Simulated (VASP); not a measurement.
# CdO (Fm-3m) in VASP: a series of runs

CdO is run at these levels: PBEsol, r2SCAN; tasks: relaxation of volume and atoms at fixed shape, single point.

Everything below comes from runs of VASP 6.6.1. Logs are shortened: lines on timing, memory, paths and dates and some standing lists are left out, and cuts for length are marked.

### Step 1. The cell of the first run

The structure is cubic, space group Fm-3m (No. 225). The conventional cell has a = 4.691 Å, b = 4.691 Å, c = 4.691 Å, α = 90.00°, β = 90.00°, γ = 90.00°. O (site symmetry m-3m) has 6 Cd at 2.35 Å within 3.1 Å. Cd (site symmetry m-3m) has 6 O at 2.35 Å within 3.1 Å.

### Step 2. Relaxation of volume and atoms at fixed shape, PBEsol

INCAR reads:

```
PREC = Accurate
ENCUT = 600
EDIFF = 1E-7
ISMEAR = -1
SIGMA = 0.05
LREAL = Auto
LASPH = True
NELM = 120
ALGO = Normal
ISIF = 8
LWAVE = False
LCHARG = False
GGA = PS
IBRION = 2
NSW = 100
EDIFFG = -0.03
GGA_COMPAT = False
NELMIN = 4
NCORE = 4
```

KPOINTS reads:

```
Automatic mesh
0
Gamma
  1 1 1
  0.5 0.5 0.5
```

POSCAR reads:

```
CdO
1.0
    9.3811470000      0.0000000000      0.0000000000
    0.0000000000      9.3811470000      0.0000000000
    0.0000000000      0.0000000000      9.3811470000
O Cd
32 32
Direct
    0.2500000000      0.0000000000      0.0000000000
    0.2500000000      0.0000000000      0.5000000000
    0.2500000000      0.5000000000      0.0000000000
    0.2500000000      0.5000000000      0.5000000000
    0.7500000000      0.0000000000      0.0000000000
    0.7500000000      0.0000000000      0.5000000000
    0.7500000000      0.5000000000      0.0000000000
    0.7500000000      0.5000000000      0.5000000000
    0.0000000000      0.2500000000      0.0000000000
    0.0000000000      0.2500000000      0.5000000000
    0.0000000000      0.7500000000      0.0000000000
    0.0000000000      0.7500000000      0.5000000000
    0.5000000000      0.2500000000      0.0000000000
    0.5000000000      0.2500000000      0.5000000000
    0.5000000000      0.7500000000      0.0000000000
    0.5000000000      0.7500000000      0.5000000000
    0.0000000000      0.0000000000      0.2500000000
    0.0000000000      0.0000000000      0.7500000000
    0.0000000000      0.5000000000      0.2500000000
    0.0000000000      0.5000000000      0.7500000000
    0.5000000000      0.0000000000      0.2500000000
    0.5000000000      0.0000000000      0.7500000000
    0.5000000000      0.5000000000      0.2500000000
    0.5000000000      0.5000000000      0.7500000000
    0.2500000000      0.2500000000      0.2500000000
    0.2500000000      0.2500000000      0.7500000000
    0.2500000000      0.7500000000      0.2500000000
    0.2500000000      0.7500000000      0.7500000000
    0.7500000000      0.2500000000      0.2500000000
    0.7500000000      0.2500000000      0.7500000000
    0.7500000000      0.7500000000      0.2500000000
    0.7500000000      0.7500000000      0.7500000000
    0.0000000000      0.0000000000      0.0000000000
    0.0000000000      0.0000000000      0.5000000000
    0.0000000000      0.5000000000      0.0000000000
    0.0000000000      0.5000000000      0.5000000000
    0.5000000000      0.0000000000      0.0000000000
    0.5000000000      0.0000000000      0.5000000000
    0.5000000000      0.5000000000      0.0000000000
    0.5000000000      0.5000000000      0.5000000000
    0.2500000000      0.2500000000      0.0000000000
    0.2500000000      0.2500000000      0.5000000000
    0.2500000000      0.7500000000      0.0000000000
    0.2500000000      0.7500000000      0.5000000000
    0.7500000000      0.2500000000      0.0000000000
    0.7500000000      0.2500000000      0.5000000000
    0.7500000000      0.7500000000      0.0000000000
    0.7500000000      0.7500000000      0.5000000000
    0.2500000000      0.0000000000      0.2500000000
    0.2500000000      0.0000000000      0.7500000000
    0.2500000000      0.5000000000      0.2500000000
    0.2500000000      0.5000000000      0.7500000000
    0.7500000000      0.0000000000      0.2500000000
    0.7500000000      0.0000000000      0.7500000000
    0.7500000000      0.5000000000      0.2500000000
    0.7500000000      0.5000000000      0.7500000000
    0.0000000000      0.2500000000      0.2500000000
    0.0000000000      0.2500000000      0.7500000000
    0.0000000000      0.7500000000      0.2500000000
    0.0000000000      0.7500000000      0.7500000000
    0.5000000000      0.2500000000      0.2500000000
    0.5000000000      0.2500000000      0.7500000000
    0.5000000000      0.7500000000      0.2500000000
    0.5000000000      0.7500000000      0.7500000000
```

Potentials or basis: VASP PAW PBE potentials, release 64 (O, Cd).

Run with:

```console
> cat potpaw_PBE.64/O/POTCAR potpaw_PBE.64/Cd/POTCAR > POTCAR
> mpirun -np 4 vasp_std > vasp.out
```

OUTCAR:

```text
PREC = Accurate
   ENCUT = 600
   EDIFF = 1E-7
   ISMEAR = -1
   LREAL = Auto
   LASPH = True
   NELM = 120
   ISIF = 8
   GGA = PS
   IBRION = 2
   NSW = 100
   EDIFFG = -0.03
   NELMIN = 4

 ion  position               nearest neighbor table
   1  0.250  0.000  0.000-  33 2.35  37 2.35  41 2.35  43 2.35  49 2.35  50 2.35
   2  0.250  0.000  0.500-  34 2.35  38 2.35  42 2.35  44 2.35  49 2.35  50 2.35
   3  0.250  0.500  0.000-  35 2.35  39 2.35  41 2.35  43 2.35  51 2.35  52 2.35
   4  0.250  0.500  0.500-  36 2.35  40 2.35  42 2.35  44 2.35  51 2.35  52 2.35
   5  0.750  0.000  0.000-  33 2.35  37 2.35  45 2.35  47 2.35  53 2.35  54 2.35
   6  0.750  0.000  0.500-  34 2.35  38 2.35  46 2.35  48 2.35  53 2.35  54 2.35
[... 76 lines left out ...]
  58  0.000  0.250  0.750-   9 2.35  10 2.35  18 2.35  20 2.35  26 2.35  30 2.35  33 3.32  34 3.32
                            35 3.32  36 3.32  41 3.32  42 3.32  45 3.32  46 3.32  50 3.32  52 3.32
  59  0.000  0.750  0.250-  11 2.35  12 2.35  17 2.35  19 2.35  27 2.35  31 2.35  33 3.32  34 3.32
                            35 3.32  36 3.32  43 3.32  44 3.32  47 3.32  48 3.32  49 3.32  51 3.32
  60  0.000  0.750  0.750-  11 2.35  12 2.35  18 2.35  20 2.35  28 2.35  32 2.35  33 3.32  34 3.32
                            35 3.32  36 3.32  43 3.32  44 3.32  47 3.32  48 3.32  50 3.32  52 3.32
  61  0.500  0.250  0.250-  13 2.35  14 2.35  21 2.35  23 2.35  25 2.35  29 2.35  37 3.32  38 3.32
                            39 3.32  40 3.32  41 3.32  42 3.32  45 3.32  46 3.32  49 3.32  51 3.32
  62  0.500  0.250  0.750-  13 2.35  14 2.35  22 2.35  24 2.35  26 2.35  30 2.35  37 3.32  38 3.32
                            39 3.32  40 3.32  41 3.32  42 3.32  45 3.32  46 3.32  50 3.32  52 3.32
  63  0.500  0.750  0.250-  15 2.35  16 2.35  21 2.35  23 2.35  27 2.35  31 2.35  37 3.32  38 3.32
                            39 3.32  40 3.32  43 3.32  44 3.32  47 3.32  48 3.32  49 3.32  51 3.32
  64  0.500  0.750  0.750-  15 2.35  16 2.35  22 2.35  24 2.35  28 2.35  32 2.35  37 3.32  38 3.32
                            39 3.32  40 3.32  43 3.32  44 3.32  47 3.32  48 3.32  50 3.32  52 3.32

  LATTYP: Found a simple cubic cell.
 ALAT       =     9.3811470000

  Lattice vectors:

 A1 = (   9.3811470000,   0.0000000000,   0.0000000000)
 A2 = (   0.0000000000,   9.3811470000,   0.0000000000)
 A3 = (   0.0000000000,   0.0000000000,   9.3811470000)

Analysis of symmetry for initial positions (statically):
=====================================================================
 Subroutine PRICEL returns following result:

  LATTYP: Found a face centered cubic cell.
 ALAT       =     4.6905735000

  Lattice vectors:

 A1 = (   2.3452867500,  -2.3452867500,   0.0000000000)
 A2 = (   2.3452867500,   0.0000000000,   2.3452867500)
 A3 = (   0.0000000000,  -2.3452867500,   2.3452867500)

  32 primitive cells build up your supercell.

 Routine SETGRP: Setting up the symmetry group for a
 simple cubic supercell.

 Subroutine GETGRP returns: Found 48 space group operations
 (whereof 48 operations were pure point group operations)
[... 118 lines left out ...]
   EFERMI_NEDOS =   21; number of points for ismear=-14 and -15
   IALGO  =     38    algorithm
   IMIX   =      4    mixing-type and parameters
     AMIX     =   0.40;   BMIX     =  1.00
     AMIX_MAG =   1.60;   BMIX_MAG =  1.00
  volume/ion in A,a.u.               =      12.90        87.05
  Fermi-wavevector in a.u.,A,eV,Ry     =   1.451977  2.743839 28.684306  2.108237
  Thomas-Fermi vector in A             =   2.569412
   LORBIT       =      0    0 simple, 1 ext, 2 COOP (PROOUT), +10 PAW based schemes
   GGA     = PS    functional components
   LHFCALC =     F    Hartree Fock is set to
   AEXX    =    0.0000 exact exchange contribution
   IVDW    =     0    specifies the selected vdW correction
   LEPSILON=     F    determine dielectric tensor
   LRPA    =     F    only Hartree local field effects (RPA)
 conjugate gradient relaxation of ions
 non-spin polarized calculation
  energy-cutoff  :      600.00
  volume of cell :      825.60
 maximum number of plane-waves:     27736
 NGX is ok and might be reduce to    80

--------------------------------------- Ionic step        1  -------------------------------------------

 number of electron     576.0000320 magnetization

 Free energy of the ion-electron system (eV)
  ---------------------------------------------------
  ext. energy  EPLUGINS =         0.00000000
  ---------------------------------------------------
  free energy    TOTEN  =      -270.72483875 eV

  energy without entropy =     -270.72483875  energy(sigma->0) =     -270.72483875

------------------------ aborting loop because EDIFF is reached ----------------------------------------

  FORCE on cell =-STRESS in cart. coord.  units (eV):
  Direction    XX          YY          ZZ          XY          YZ          ZX
  --------------------------------------------------------------------------------------
  -------------------------------------------------------------------------------------
  Total        6.6994091      6.6994091      6.6994091     -0.0000000     -0.0000000      0.0000000
  in kB       13.0010748     13.0010748     13.0010748     -0.0000000     -0.0000000      0.0000000
  external PRESSURE =      13.0010748 kB  Pullay stress =       0.0000000 kB
[... 183 lines left out ...]
--------------------------------------- Ionic step        3  -------------------------------------------

 number of electron     576.0000355 magnetization

 Free energy of the ion-electron system (eV)
  ---------------------------------------------------
  ext. energy  EPLUGINS =         0.00000000
  ---------------------------------------------------
  free energy    TOTEN  =      -270.75060908 eV

  energy without entropy =     -270.75060908  energy(sigma->0) =     -270.75060908

 E-fermi :   2.5715     XC(G=0): -11.9449

 val. band max:        1.2298625178   @ k =   0.5000   0.5000   0.5000
 cond. band min:       4.3995656005   @ k =   0.5000   0.5000   0.5000
 fundamental gap:      3.1697030827
 Fermi energy:         2.5714680417

 k-point     1 :       0.5000    0.5000    0.5000
  band No.  band energies     occupation
      1     -15.0378      2.00000
      2     -15.0378      2.00000
      3     -15.0378      2.00000
      4     -15.0378      2.00000
      5     -15.0378      2.00000
      6     -15.0378      2.00000
[... 292 lines left out ...]
    299       7.1447      0.00000
    300       7.1447      0.00000
 [bands above 300 left out]

------------------------ aborting loop because EDIFF is reached ----------------------------------------

  FORCE on cell =-STRESS in cart. coord.  units (eV):
  Direction    XX          YY          ZZ          XY          YZ          ZX
  --------------------------------------------------------------------------------------
  -------------------------------------------------------------------------------------
  Total       -0.0112604     -0.0112604     -0.0112604     -0.0000000     -0.0000000     -0.0000000
  in kB       -0.0216750     -0.0216750     -0.0216750     -0.0000000     -0.0000000     -0.0000000
  external PRESSURE =      -0.0216750 kB  Pullay stress =       0.0000000 kB
[... 79 lines left out ...]
  FREE ENERGIE OF THE ION-ELECTRON SYSTEM (eV)
  ---------------------------------------------------
  free  energy   TOTEN  =      -270.7506090810 eV

  energy  without entropy=     -270.7506090809  energy(sigma->0) =     -270.75060908

 reached required accuracy - stopping structural energy minimisation
```

Run time: 4.6 min. Hardware: 4 MPI ranks of AMD EPYC 9R45 (Zen 5), shared host; peak memory 0.41 GiB.

Results:

```yaml
Free_energy: -270.7506 eV
Relaxed_volume: 13.01 Å³/atom
Relaxed_cell: a = 9.407 Å, b = 9.407 Å, c = 9.407 Å, α = 90.00°, β = 90.00°, γ = 90.00°
Space_group_after_relaxing_to_0.1_Å: Fm-3m (No. 225)
Energy_gained_by_relaxing: 0.4 meV/atom
Ionic_steps: 3
Pressure_after_relaxing: 0.0 GPa
Band_gap_on_the_k_mesh: 3.17 eV
```

The path:
```
step  energy change (eV)  largest force (eV/Å)  pressure (GPa)  volume (Å³)
   1              0.0000                0.0000            1.30       825.60
   2             -0.0086                0.0000           -0.97       838.17
   3             -0.0258                0.0000            0.00       832.35
```

Final structure:
```xyz
64
Lattice="9.4066 0.0000 0.0000 0.0000 9.4066 0.0000 0.0000 0.0000 9.4066" Properties=species:S:1:pos:R:3 pbc="T T T"
O     2.3517    0.0000    0.0000
O     2.3517    0.0000    4.7033
O     2.3517    4.7033    0.0000
O     2.3517    4.7033    4.7033
O     7.0550    0.0000    0.0000
O     7.0550    0.0000    4.7033
O     7.0550    4.7033    0.0000
O     7.0550    4.7033    4.7033
O     0.0000    2.3517    0.0000
O     0.0000    2.3517    4.7033
O     0.0000    7.0550    0.0000
O     0.0000    7.0550    4.7033
O     4.7033    2.3517    0.0000
O     4.7033    2.3517    4.7033
O     4.7033    7.0550    0.0000
O     4.7033    7.0550    4.7033
O     0.0000    0.0000    2.3517
O     0.0000    0.0000    7.0550
O     0.0000    4.7033    2.3517
O     0.0000    4.7033    7.0550
O     4.7033    0.0000    2.3517
O     4.7033    0.0000    7.0550
O     4.7033    4.7033    2.3517
O     4.7033    4.7033    7.0550
O     2.3517    2.3517    2.3517
O     2.3517    2.3517    7.0550
O     2.3517    7.0550    2.3517
O     2.3517    7.0550    7.0550
O     7.0550    2.3517    2.3517
O     7.0550    2.3517    7.0550
O     7.0550    7.0550    2.3517
O     7.0550    7.0550    7.0550
Cd    0.0000    0.0000    0.0000
Cd    0.0000    0.0000    4.7033
Cd    0.0000    4.7033    0.0000
Cd    0.0000    4.7033    4.7033
Cd    4.7033    0.0000    0.0000
Cd    4.7033    0.0000    4.7033
Cd    4.7033    4.7033    0.0000
Cd    4.7033    4.7033    4.7033
Cd    2.3517    2.3517    0.0000
Cd    2.3517    2.3517    4.7033
Cd    2.3517    7.0550    0.0000
Cd    2.3517    7.0550    4.7033
Cd    7.0550    2.3517    0.0000
Cd    7.0550    2.3517    4.7033
Cd    7.0550    7.0550    0.0000
Cd    7.0550    7.0550    4.7033
Cd    2.3517    0.0000    2.3517
Cd    2.3517    0.0000    7.0550
Cd    2.3517    4.7033    2.3517
Cd    2.3517    4.7033    7.0550
Cd    7.0550    0.0000    2.3517
Cd    7.0550    0.0000    7.0550
Cd    7.0550    4.7033    2.3517
Cd    7.0550    4.7033    7.0550
Cd    0.0000    2.3517    2.3517
Cd    0.0000    2.3517    7.0550
Cd    0.0000    7.0550    2.3517
Cd    0.0000    7.0550    7.0550
Cd    4.7033    2.3517    2.3517
Cd    4.7033    2.3517    7.0550
Cd    4.7033    7.0550    2.3517
Cd    4.7033    7.0550    7.0550
```

Levels at points of the mesh, in eV from the valence-band top:
```
           k point  band 285  band 286  band 287  band 288  band 289  band 290  band 291  band 292
(0.50, 0.50, 0.50)      0.00      0.00      0.00      0.00      3.17      3.17      3.17      3.17
```

Caveat: the k points lie up to 0.67 Å⁻¹ apart in the final cell; the PAW data sets were made with another functional, which shifts forces and pressure a little; a shifted mesh leaves out Γ, where band edges can lie. A k mesh can miss the band edges.

### Step 3. Single point, r2SCAN

POSCAR: that of step 2 with these lines changed.

```diff
@@ -2,5 +2,5 @@
 1.0
-    9.3811470000      0.0000000000      0.0000000000
-    0.0000000000      9.3811470000      0.0000000000
-    0.0000000000      0.0000000000      9.3811470000
+    9.3780900000      0.0000000000      0.0000000000
+    0.0000000000      9.3780900000      0.0000000000
+    0.0000000000      0.0000000000      9.3780900000
 O Cd
```

INCAR.step1 reads:

```
ALGO = Normal ; EDIFF = 1E-5
ENCUT = 660 ; GGA = PE
GGA_COMPAT = F ; ISMEAR = -1
LASPH = T ; LCHARG = F
LREAL = Auto ; LWAVE = T
NBANDS = 326 ; NELM = 120
PREC = Accurate ; SIGMA = 0.05
```

INCAR.step2 reads:

```
ALGO = Normal ; EDIFF = 1E-6
ENCUT = 660 ; GGA_COMPAT = F
ISIF = 2 ; ISMEAR = -1
ISTART = 1 ; LASPH = T
LCHARG = F ; LMIXTAU = T
LREAL = Auto ; LWAVE = F
METAGGA = R2SCAN ; NBANDS = 326
NELM = 120 ; PREC = Accurate
SIGMA = 0.05
```

KPOINTS reads:

```
k-points
0
Gamma
  1 1 1
```

Potentials or basis: VASP PAW PBE potentials, release 64 (O, Cd).

Run with:

```console
> cat potpaw_PBE.64/O/POTCAR potpaw_PBE.64/Cd/POTCAR > POTCAR
> cp INCAR.step1 INCAR
> mpirun -np 1 vasp_gam > vasp.out
> cp INCAR.step2 INCAR
> mpirun -np 1 vasp_gam > vasp.out
```

It took 36 min on 1 thread of AMD EPYC 9755, shared host; peak memory 1.1 GiB.

Results (log left out):

```yaml
Free_energy: -913.3518 eV
Pressure: 3.9 GPa
```

Levels at points of the mesh, in eV from the Fermi level:
| k point | band 285 | band 286 | band 287 | band 288 | band 289 | band 290 | band 291 | band 292 | band 293 | band 294 |
| --- | --- | --- | --- | --- | --- | --- | --- | --- | --- | --- |
| (0.00, 0.00, 0.00) | -0.13 | -0.13 | -0.13 | -0.13 | -0.03 | 3.97 | 3.97 | 3.97 | 3.97 | 3.97 |

Caveat: the k points lie up to 0.67 Å⁻¹ apart; the PAW data sets were made with another functional, which shifts forces and pressure a little.
